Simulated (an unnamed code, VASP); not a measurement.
## Sc: VASP beside the unnamed code

Contents of INCAR:

```
  PREC = Accurate
  ENCUT = 520
  EDIFF = 1E-6
  ISMEAR = -1
  SIGMA = 0.1
  LREAL = False
  LASPH = True
  NELM = 80
  ALGO = Normal
  ISIF = 2
  LWAVE = False
  LCHARG = False
  NBANDS = 30
```

The input KPOINTS:

```
Automatic mesh
0
Gamma
  13 13 4
```

Contents of POSCAR:

```
Sc
1.0
    3.2738639958      0.0000000000      0.0000000000
   -1.6369319979      2.8352493889      0.0000000000
    0.0000000000      0.0000000000     10.4607829833
Sc
4
Direct
    1.0000000000      0.0000000000      0.0000000000
    1.0000000000      0.0000000000      0.5000000000
    0.3333333333      0.6666666667      0.2500000000
    0.6666666667      0.3333333333      0.7500000000
```

Input for the unnamed code:

```yaml
crystal:
  lattice:
    - [3.2738639958, 0.0, 0.0]
    - [-1.6369319979, 2.8352493889, 0.0]
    - [0.0, 0.0, 10.4607829833]
  atoms:
    - { symbol: Sc, position: [1.0, 0.0, 0.0] }
    - { symbol: Sc, position: [1.0, 0.0, 0.5] }
    - { symbol: Sc, position: [0.3333333333, 0.6666666667, 0.25] }
    - { symbol: Sc, position: [0.6666666667, 0.3333333333, 0.75] }
hamiltonian:
  xc: lda
  pseudopotentials:
    kind: paw
    paw:
      Sc: "pseudopotentials/Sc.paw"
basis:
  ecutwfc: 420
  fft_grid_basis: typed
kpoints:
  mp_grid: { grid: [13, 13, 4], shift: [0, 0, 0] }
magnetization:
  spin_polarized: false
scf:
  occupations: { method: fermi_dirac, width: 0.1 }
  lower_state_search: "off"
output:
  stress: true
  write_density: true
  write_potential: true
  elf: true
  volumetric_format: npy
```

Alike in both runs: task single point; functional LDA; k mesh 13 × 13 × 4; occupations fermi-dirac, width 0.1 eV; no spin polarisation.

|  | VASP | unnamed code |
| --- | --- | --- |
| version | VASP 6.6.1 | unnamed code |
| potentials or method | VASP PAW LDA potentials, release 64 (Sc_sv), cutoff 520 eV | plane waves (420 eV) with PAW, scalar-relativistic |
| valence electrons in the cell | 44 | 44 |

The unnamed code gave:

```
pressure (GPa)                                                : -4.0
traceless stress, the component that is largest in VASP (GPa) : -0.05
```

Q: Which values does VASP return?

A: Pressure (GPa): -3.9; traceless stress, the component that is largest in VASP (GPa): -0.05.

LDA's correlation is that of Perdew and Zunger in VASP and of Perdew and Wang (1992) in the unnamed code.

How long it took:

- unnamed code: 9.7 s of wall time on 2 threads of an Arm Neoverse N1.

Each time is that of a single run on a host shared with other jobs, which can slow it. A time includes anything else that the run computed. The unnamed code was a development build. These times show the scale of the cost.
